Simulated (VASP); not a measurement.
# LiMgBN2 (I-4m2) in VASP: notebook

Runs on LiMgBN2. Level: PBE. Tasks: single point.

All numbers are computed with VASP 6.6.1; they aren't measurements. Logs are shortened: lines on timing, memory, paths and dates and some standing lists are left out, and cuts for length are marked.

### 1 The cell of the first run

It takes space group I-4m2 (No. 119, tetragonal). Conventional cell: a = 3.731 Å, b = 3.731 Å, c = 8.710 Å, α = 90.00°, β = 90.00°, γ = 90.00°. Li (site symmetry -4m2) has 4 N at 2.05 Å and 4 Mg at 2.64 Å within 2.7 Å. Mg (site symmetry -4m2) has 4 N at 2.05 Å and 4 Li at 2.64 Å within 2.7 Å. B (site symmetry -4m2) has 2 N at 1.32 Å within 1.8 Å. N (site symmetry 2mm) has 1 B at 1.32 Å within 1.8 Å.

### 2 Single point, PBE (12.12 Å³/atom)

The input, INCAR:

```
PREC     = Accurate       # precision mode
ENCUT    = 520            # plane-wave cutoff, eV
EDIFF    = 1E-7           # SCF threshold, eV
ISMEAR   = 0              # smearing method
SIGMA    = 0.01           # smearing width, eV
LREAL    = F              # projectors in reciprocal space
LASPH    = T              # aspherical terms in the spheres
NELM     = 60             # most SCF steps
ALGO     = Normal         # electronic algorithm
ISIF     = 2              # what is computed and relaxed
LWAVE    = F              # write WAVECAR
LCHARG   = F              # write CHGCAR
GGA      = PE             # functional
NBANDS   = 17             # bands
```

The input, KPOINTS:

```
regular mesh
0
Gamma
  8 8 8
```

The input, POSCAR:

```
LiMgBN2
1.0
   -1.8653001403      1.8653001403      4.3550903566
    1.8653001403     -1.8653001403      4.3550903566
    1.8653001403      1.8653001403     -4.3550903566
Li Mg B N
1 1 1 2
Direct
    0.2500000000      0.7500000000      0.5000000000
    0.7500000000      0.2500000000      0.5000000000
    0.5000000000      0.5000000000      0.0000000000
    0.6512286241      0.6512286241      0.0000000000
    0.3487713759      0.3487713759      0.0000000000
```

Potentials or basis: VASP PAW PBE potentials, release 64 (Li_sv, Mg, B, N).

Launch:

```console
$ cat potpaw_PBE.64/Li_sv/POTCAR potpaw_PBE.64/Mg/POTCAR potpaw_PBE.64/B/POTCAR potpaw_PBE.64/N/POTCAR > POTCAR
$ mpirun -np 1 vasp_std > vasp.out
```

OUTCAR:

```text
PREC = Accurate
   ENCUT = 520
   EDIFF = 1E-7
   ISMEAR = 0
   LREAL = F
   LASPH = T
   NELM = 60
   ISIF = 2
   GGA = PE

 ion  position               nearest neighbor table
   1  0.250  0.750  0.500-   5 2.05   4 2.05   5 2.05   4 2.05   2 2.64   2 2.64   2 2.64   2 2.64

   2  0.750  0.250  0.500-   5 2.05   4 2.05   5 2.05   4 2.05   1 2.64   1 2.64   1 2.64   1 2.64
                             3 2.87   3 2.87   3 2.87   3 2.87
   3  0.500  0.500  0.000-   4 1.32   5 1.32   2 2.87   2 2.87   2 2.87   2 2.87
   4  0.651  0.651  0.000-   3 1.32   2 2.05   1 2.05   1 2.05   2 2.05
   5  0.349  0.349  0.000-   3 1.32   2 2.05   1 2.05   1 2.05   2 2.05

  LATTYP: Found a body centered tetragonal cell.
 ALAT       =     3.7306002806
 C/A-ratio  =     2.3347933464

  Lattice vectors:

 A1 = (  -1.8653001403,   1.8653001403,   4.3550903566)
 A2 = (   1.8653001403,  -1.8653001403,   4.3550903566)
 A3 = (   1.8653001403,   1.8653001403,  -4.3550903566)

Analysis of symmetry for initial positions (statically):
=====================================================================
 Subroutine PRICEL returns:
 Original cell was already a primitive cell.

 Routine SETGRP: Setting up the symmetry group for a
 body centered tetragonal supercell.

 Subroutine GETGRP returns: Found  8 space group operations
 (whereof  8 operations were pure point group operations)
 out of a pool of 16 trial point group operations.

The static configuration has the point symmetry D_2d.

Analysis of symmetry for dynamics (positions and initial velocities):
=====================================================================
 Subroutine PRICEL returns:
 Original cell was already a primitive cell.

 Routine SETGRP: Setting up the symmetry group for a
 body centered tetragonal supercell.

 Subroutine GETGRP returns: Found  8 space group operations
 (whereof  8 operations were pure point group operations)
 out of a pool of 16 trial point group operations.

The dynamic configuration has the point symmetry D_2d.

 Subroutine INISYM returns: Found  8 space group operations
 (whereof  8 operations are pure point group operations),
 and found     1 'primitive' translations

----------------------------------------------------------------------------------------

                                     Primitive cell

  volume of cell :      60.6114

  direct lattice vectors                    reciprocal lattice vectors
    -1.865300140  1.865300140  4.355090357     0.000000000  0.268053376  0.114808181
     1.865300140 -1.865300140  4.355090357     0.268053376  0.000000000  0.114808181
     1.865300140  1.865300140 -4.355090357     0.268053376  0.268053376  0.000000000

  length of vectors
     5.091709069  5.091709069  5.091709069     0.291605094  0.291605094  0.379084720

  position of ions in fractional coordinates (direct lattice)
     0.250000000  0.750000000  0.500000000
     0.750000000  0.250000000  0.500000000
     0.500000000  0.500000000  0.000000000
     0.651228624  0.651228624  0.000000000
     0.348771376  0.348771376  0.000000000

  ion indices of the primitive-cell ions
   primitive index   ion index
                 1           1
                 2           2
                 3           3
                 4           4
                 5           5

----------------------------------------------------------------------------------------

 KPOINTS: regular mesh

Automatic generation of k-mesh.
 Grid dimensions read from file:
 generate k-points for:    8    8    8

 Generating k-lattice:

  Cartesian coordinates                     Fractional coordinates (reciprocal lattice)
     0.000000000  0.033506672  0.014351023     0.125000000 -0.000000000  0.000000000
     0.033506672  0.000000000  0.014351023    -0.000000000  0.125000000  0.000000000
     0.033506672  0.033506672  0.000000000     0.000000000  0.000000000  0.125000000

  Length of vectors
     0.036450637  0.036450637  0.047385590

  Shift w.r.t. Gamma in fractional coordinates (k-lattice)
     0.000000000  0.000000000  0.000000000

 Subroutine IBZKPT returns following result:
 ===========================================

 Found     59 irreducible k-points:

 Following reciprocal coordinates:
            Coordinates               Weight
  0.000000  0.000000  0.000000      1.000000
  0.125000  0.000000 -0.000000      8.000000
  0.250000  0.000000 -0.000000      8.000000
  0.375000  0.000000  0.000000      8.000000
  0.500000  0.000000 -0.000000      4.000000
  0.125000  0.125000 -0.000000      8.000000
[... 16 lines left out ...]
  0.250000  0.125000  0.125000     16.000000
  0.375000  0.125000  0.125000      8.000000
 [... further k-points ...]
   k-points           NKPTS =     59   k-points in BZ     NKDIM =     59   number of bands    NBANDS=     17
   number of dos      NEDOS =    301   number of ions     NIONS =      5
   total plane-waves  NPLWV =  64000
   dimension x,y,z NGX =    40 NGY =   40 NGZ =   40
   dimension x,y,z NGXF=    80 NGYF=   80 NGZF=   80
   ions per type =               1   1   1   2
   NGX,Y,Z   is equivalent  to a cutoff of  13.06, 13.06, 13.06 a.u.
   NGXF,Y,Z  is equivalent  to a cutoff of  26.12, 26.12, 26.12 a.u.
 SYSTEM =  unknown system
   PREC   = accura    normal or accurate (medium, high low for compatibility)
   ISTART =      0    job   : 0-new  1-cont  2-samecut
   ICHARG =      2    charge: 1-file 2-atom 10-const
   ISPIN  =      1    spin polarized calculation?
   LNONCOLLINEAR =      F non collinear calculations
   LSORBIT =      F    spin-orbit coupling
   LASPH  =      T    aspherical Exc in radial PAW
   ENCUT  =  520.0 eV  38.22 Ry    6.18 a.u.   9.47  9.47  9.47*2*pi/ulx,y,z
   NELM   =     60;   NELMIN=  2; NELMDL= -5     # of ELM steps
   EDIFF  = 0.1E-06   stopping-criterion for ELM
   LREAL  =      F    real-space projection
   EDIFFG = 0.1E-05   stopping-criterion for IOM
   NSW    =      0    number of steps for IOM
   IBRION =     -1    ionic relax: 0-MD 1-quasi-New 2-CG
   NFREE  =      0    steps in history (QN), initial steepest desc. (CG)
   ISIF   =      2    stress and relaxation
   ISYM   =      2    0-nonsym 1-usesym 2-fastsym
   POTIM  = 0.5000    time-step for ionic-motion
   TEBEG  =    0.0;   TEEND  =   0.0 temperature during run
   PSTRESS=    0.0 pullay stress
   NELECT =      18.0000    total number of electrons
   NUPDOWN=      -1.0000    fix difference up-down
   EMIN   =  10.00;   EMAX   =-10.00  energy-range for DOS
   EFERMI =   0.00;   METHOD = LEGACY
   ISMEAR =     0;   SIGMA  =   0.01  broadening in eV -4-tet -1-fermi 0-gaus
   EFERMI_NEDOS =   21; number of points for ismear=-14 and -15
   IALGO  =     38    algorithm
   IMIX   =      4    mixing-type and parameters
     AMIX     =   0.40;   BMIX     =  1.00
     AMIX_MAG =   1.60;   BMIX_MAG =  1.00
  volume/ion in A,a.u.               =      12.12        81.81
  Fermi-wavevector in a.u.,A,eV,Ry     =   1.092230  2.064016 16.231295  1.192967
  Thomas-Fermi vector in A             =   2.228491
   LORBIT       =      0    0 simple, 1 ext, 2 COOP (PROOUT), +10 PAW based schemes
   GGA     = PE    functional components
   LHFCALC =     F    Hartree Fock is set to
   AEXX    =    0.0000 exact exchange contribution
   IVDW    =     0    specifies the selected vdW correction
   LEPSILON=     F    determine dielectric tensor
   LRPA    =     F    only Hartree local field effects (RPA)
 non-spin polarized calculation
 Gauss-broadening in eV      SIGMA  =   0.01
  energy-cutoff  :      520.00
  volume of cell :       60.61
 maximum number of plane-waves:      1653
 NGX is ok and might be reduce to    40

 number of electron      18.0000000 magnetization

 Free energy of the ion-electron system (eV)
  ---------------------------------------------------
  ext. energy  EPLUGINS =         0.00000000
  ---------------------------------------------------
  free energy    TOTEN  =       -31.46805794 eV

  energy without entropy =      -31.46805794  energy(sigma->0) =      -31.46805794

 E-fermi :   1.3127     XC(G=0):  -8.7774

 val. band max:        1.2385119565   @ k =   0.5000   0.5000   0.5000
 cond. band min:       4.0206515930   @ k =   0.0000   0.0000   0.0000
 fundamental gap:      2.7821396365
 Fermi energy:         1.3126694685

 k-point     1 :       0.0000    0.0000    0.0000
  band No.  band energies     occupation
      1     -42.1744      2.00000
      2     -13.3300      2.00000
      3     -12.2488      2.00000
      4      -3.5887      2.00000
      5      -1.2961      2.00000
      6      -0.9851      2.00000
[... 9 lines left out ...]
     16      14.0277      0.00000
     17      14.0277      0.00000

 k-point     2 :       0.1250    0.0000   -0.0000
  band No.  band energies     occupation
      1     -42.1742      2.00000
      2     -13.2863      2.00000
      3     -12.2678      2.00000
      4      -3.5530      2.00000
      5      -1.5887      2.00000
      6      -1.1780      2.00000
[... 9 lines left out ...]
     16      13.6971      0.00000
     17      13.8570      0.00000

 k-point     3 :       0.2500    0.0000   -0.0000
  band No.  band energies     occupation
      1     -42.1738      2.00000
      2     -13.1719      2.00000
      3     -12.3210      2.00000
      4      -3.4820      2.00000
      5      -2.2604      2.00000
      6      -1.3519      2.00000
[... 9 lines left out ...]
     16      12.7047      0.00000
     17      13.4752      0.00000

 k-point     4 :       0.3750    0.0000    0.0000
  band No.  band energies     occupation
      1     -42.1733      2.00000
      2     -13.0373      2.00000
      3     -12.3915      2.00000
      4      -3.4526      2.00000
      5      -2.7869      2.00000
      6      -1.4320      2.00000
[... 9 lines left out ...]
     16      12.0413      0.00000
     17      14.0499      0.00000

 k-point     5 :       0.5000    0.0000   -0.0000
  band No.  band energies     occupation
      1     -42.1731      2.00000
      2     -12.9709      2.00000
      3     -12.4305      2.00000
      4      -3.4690      2.00000
      5      -2.9595      2.00000
      6      -1.4454      2.00000
[... 9 lines left out ...]
     16      11.5654      0.00000
     17      14.0025      0.00000

 k-point     6 :       0.1250    0.1250   -0.0000
  band No.  band energies     occupation
      1     -42.1740      2.00000
      2     -13.2279      2.00000
      3     -12.3048      2.00000
      4      -3.4830      2.00000
      5      -1.8969      2.00000
      6      -1.3667      2.00000
[... 9 lines left out ...]
     16      13.0002      0.00000
     17      13.8092      0.00000
[... 281 lines left out ...]
 k-point    21 :       0.5000    0.5000   -0.0000
  band No.  band energies     occupation
      1     -42.1720      2.00000
      2     -12.8392      2.00000
      3     -12.3607      2.00000
      4      -2.9133      2.00000
      5      -2.9008      2.00000
      6      -2.1356      2.00000
[... 9 lines left out ...]
     16      13.3794      0.00000
     17      13.9123      0.00000

 k-point    22 :       0.1250    0.1250    0.1250
  band No.  band energies     occupation
      1     -42.1732      2.00000
      2     -13.0671      2.00000
      3     -12.3299      2.00000
      4      -3.3751      2.00000
      5      -2.3419      2.00000
      6      -1.7176      2.00000
[... 9 lines left out ...]
     16      12.3101      0.00000
     17      13.5731      0.00000

 k-point    23 :       0.2500    0.1250    0.1250
  band No.  band energies     occupation
      1     -42.1728      2.00000
      2     -12.9570      2.00000
      3     -12.3737      2.00000
      4      -3.2622      2.00000
      5      -2.7002      2.00000
      6      -1.8953      2.00000
[... 9 lines left out ...]
     16      12.2790      0.00000
     17      13.9725      0.00000

 k-point    24 :       0.3750    0.1250    0.1250
  band No.  band energies     occupation
      1     -42.1726      2.00000
      2     -12.9052      2.00000
      3     -12.3971      2.00000
      4      -3.2222      2.00000
      5      -2.8574      2.00000
      6      -1.9224      2.00000
[... 9 lines left out ...]
     16      12.3417      0.00000
     17      14.1378      0.00000

 [... further k-points ...]
[... 5 lines left out ...]
  --------------------------------------------------------------------------------------
  -------------------------------------------------------------------------------------
  Total        1.6455376      1.6455376      4.8708030      0.0000000      0.0000000      0.0000000
  in kB       43.4974486     43.4974486    128.7527573      0.0000000      0.0000000      0.0000000
  external PRESSURE =      71.9158848 kB  Pullay stress =       0.0000000 kB

 VOLUME and BASIS-vectors are now :
 -----------------------------------------------------------------------------
  energy-cutoff  :      520.00
  volume of cell :       60.61
      direct lattice vectors                 reciprocal lattice vectors
    -1.865300140  1.865300140  4.355090357     0.000000000  0.268053376  0.114808181
     1.865300140 -1.865300140  4.355090357     0.268053376  0.000000000  0.114808181
     1.865300140  1.865300140 -4.355090357     0.268053376  0.268053376  0.000000000

 POSITION                                       TOTAL-FORCE (eV/Angst)
 -----------------------------------------------------------------------------------
      1.86530      0.00000      2.17755         0.000000      0.000000     -0.000000
      0.00000      1.86530      2.17755         0.000000      0.000000     -0.000000
      0.00000      0.00000      4.35509         0.000000      0.000000     -0.000000
      0.00000      0.00000      5.67232        -0.000000     -0.000000      1.092647
      0.00000      0.00000      3.03786         0.000000      0.000000     -1.092647
 -----------------------------------------------------------------------------------
    total drift:                                0.000000     -0.000000      0.000000

  FREE ENERGIE OF THE ION-ELECTRON SYSTEM (eV)
  ---------------------------------------------------
  free  energy   TOTEN  =       -31.4680579447 eV

  energy  without entropy=      -31.4680579447  energy(sigma->0) =      -31.46805794
```

It took 42 s on 1 thread of Intel Xeon 6975P-C (Granite Rapids), shared host; peak memory 0.27 GiB.

What came out:

| Quantity | Value |
| --- | --- |
| Free energy | -31.4681 eV |
| Largest force | 1.093 eV/Å |
| Band gap on the k mesh | 2.78 eV (least direct gap 3.63 eV) |

Forces in eV/Å, atoms in the order of the input:
```
Li   0.000  0.000  0.000
Mg   0.000  0.000  0.000
B    0.000  0.000  0.000
N    0.000  0.000  1.093
N    0.000  0.000 -1.093
```

Caveat: the cutoff is under 1.25 times the usual one of these potentials, so pressure, stress and relaxed cells hold a basis-set (Pulay) error; forces of over 1 eV/Å act on the atoms, so gaps and moduli don't describe the material at rest.

### 3 Single point, PBE (12.51 Å³/atom)

This run uses another cell than the first one, of 12.51 Å³/atom.

The input, INCAR:

```
ALGO = Normal
EDIFF = 1E-6
ENCUT = 520
GGA = PE
ISIF = 2
ISMEAR = 0
LASPH = T
LCHARG = T
LELF = T
LREAL = F
LVHAR = T
LWAVE = F
NBANDS = 17
NELM = 80
PREC = Accurate
SIGMA = 0.01
```

The input, KPOINTS:

```
k-points
0
Gamma
  8 8 8
```

POSCAR: that of step 2 with these lines changed.

```diff
@@ -2,5 +2,5 @@
 1.0
-   -1.8653001403      1.8653001403      4.3550903566
-    1.8653001403     -1.8653001403      4.3550903566
-    1.8653001403      1.8653001403     -4.3550903566
+   -1.8849363216      1.8849363216      4.4009367821
+    1.8849363216     -1.8849363216      4.4009367821
+    1.8849363216      1.8849363216     -4.4009367821
 Li Mg B N
```

Potentials or basis: VASP PAW PBE potentials, release 64 (Li_sv, Mg, B, N).

Launch:

```console
$ cat potpaw_PBE.64/Li_sv/POTCAR potpaw_PBE.64/Mg/POTCAR potpaw_PBE.64/B/POTCAR potpaw_PBE.64/N/POTCAR > POTCAR
$ mpirun -np 1 vasp_std > vasp.out
```

Run time: 43 s. Hardware: 1 thread of Intel Xeon 6975P-C (Granite Rapids), shared host; peak memory 0.27 GiB.

Results (log left out):

```
Free energy            : -31.5318 eV
Largest force          : 0.519 eV/Å
Band gap on the k mesh : 2.70 eV (least direct gap 3.59 eV)
```

Forces in eV/Å, atoms in the order of the input:
```
Li   0.000  0.000  0.000
Mg   0.000  0.000  0.000
B    0.000  0.000  0.000
N    0.000  0.000  0.519
N    0.000  0.000 -0.519
```

Levels at points of the mesh, in eV from the valence-band top:
```tsv
k point	band 6	band 7	band 8	band 9	band 10	band 11	band 12	band 13
(0.00, 0.00, 0.00)	-2.17	-2.17	-1.40	-1.40	2.70	6.15	8.03	8.03
(0.50, 0.00, 0.00)	-2.64	-2.42	-1.13	-0.64	5.45	5.85	7.25	7.97
(0.50, 0.50, 0.00)	-3.33	-3.05	-1.96	-0.47	5.15	5.75	6.85	7.91
(0.50, 0.50, 0.50)	-2.98	-2.98	0.00	0.00	3.59	6.59	6.70	6.70
```

Caveat: the cutoff is under 1.25 times the usual one of these potentials, so pressure, stress and relaxed cells hold a basis-set (Pulay) error. A k mesh can miss the band edges.

[end of part 1 of 2]
